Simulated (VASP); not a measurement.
Input of a VASP 6.6.1 run:

Contents of INCAR:

```
SYSTEM = Si
ALGO = Normal
EDIFF = 1E-6
ENCUT = 400
GGA = PS
GGA_COMPAT = .FALSE.
ISIF = 2
ISMEAR = 0
LASPH = .TRUE.
LCHARG = .FALSE.
LREAL = .FALSE.
LWAVE = .FALSE.
NBANDS = 48
NELM = 120
PREC = Accurate
SIGMA = 0.05
```

The input KPOINTS:

```
k-points
0
G
  2 2 2
  0 0 0
```

POSCAR

```
Si
1.0
    0.0000000000      5.4300000000      5.4300000000
    5.4300000000      0.0000000000      5.4300000000
    5.4300000000      5.4300000000      0.0000000000
Si
17
Direct
   -0.0145418969     -0.0155244015      0.0429417127
    0.1258849908      0.1248844383      0.1326604972
    0.0067809392      0.0058597606      0.5039643646
    0.1102577348      0.1093667587      0.6671820442
    0.0168943831      0.4960420810     -0.0104665746
    0.1255574586      0.6138241252      0.1341948435
    0.0063675875      0.4798202578      0.5054469613
    0.1561375691      0.6121837937      0.6171848987
    0.4970417127      0.0158989871     -0.0104652855
    0.6148026703      0.1245463168      0.1342286372
    0.4807231123      0.0054277164      0.5054829650
    0.6131055249      0.1552084715      0.6171876611
    0.4967133517      0.4956989871     -0.0094126151
    0.6492188766      0.6482216390      0.0530487109
    0.5217399632      0.5208189687      0.4344830571
    0.6124940147      0.6115562615      0.6182619705
    0.8028385820      0.8019240331      0.5905052486
```

Potentials or basis: VASP PAW PBE potentials, release 64 (Si).

Launch:

```bash
$ cat potpaw_PBE.64/Si/POTCAR > POTCAR
$ mpirun -np 1 vasp_std > vasp.out
```

Question: What does it give for the pressure?

Answer: 2.8 GPa.

Question: Estimate the largest force.

Answer: 0.054 eV/Å.

Question: Predict the band gap on the k mesh.

Answer: 0.07 eV.

Stress tensor (GPa, compression positive):
```
 2.79 -0.38  0.38
-0.38  2.79  0.38
 0.38  0.38  2.77
```

Caveat: the k points lie up to 0.50 Å⁻¹ apart; the PAW data sets were made with another functional, which shifts forces and pressure a little.

Run time: the PBEsol single point behind this (17 atoms in its input) needed 3.8 min of wall time on one MPI rank of Intel Xeon 8481C. The host was shared with other jobs.
